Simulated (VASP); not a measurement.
The system is Ta.

```
CELL_PARAMETERS angstrom
-1.65128 1.65128 1.65128
1.65128 -1.65128 1.65128
1.65128 1.65128 -1.65128
ATOMIC_POSITIONS crystal
Ta 0.00000 0.00000 0.00000
```

* Program: VASP 6.6.1
* Task: relaxation of cell and atoms
* Functional: PBEsol
* Potentials or basis: VASP PAW PBE potentials, release 64 (Ta_pv)
* Cutoff: 500 eV
* k mesh: 20 × 20 × 20
* Occupations: methfessel-paxton, width 0.1 eV
* Spin: no spin polarisation

At the start: pressure -3.7 GPa; volume 18.01 Å³/atom.

**Question.** How do energy, volume and symmetry change on relaxing?

**Answer.** Over 3 steps the energy falls by 3.8 meV/atom and the volume is 17.69 Å³/atom (-1.8 %); space group Im-3m (No. 229, to 0.1 Å) before and after.

Step by step:
```
step  energy change (eV)  largest force (eV/Å)  pressure (GPa)  volume (Å³)
   1              0.0000                0.0000           -3.68        18.01
   2              0.0174                0.0000            9.64        16.95
   3             -0.0038                0.0000           -0.05        17.69
```

Final structure:
```
Ta
1.0
    -1.64140    1.64140    1.64140
     1.64140   -1.64140    1.64140
     1.64140    1.64140   -1.64140
Ta
1
Cartesian
  0.0000 0.0000 0.0000
```

Caveat: the PAW data sets were made with another functional, which shifts forces and pressure a little.

Cost: the PBEsol cell relaxation behind this needed 57 s (wall time) on one MPI rank of Intel Xeon (Emerald Rapids). The command was `mpirun -np 1 vasp_std > vasp.out`. The host was shared with other jobs, which can slow a run.
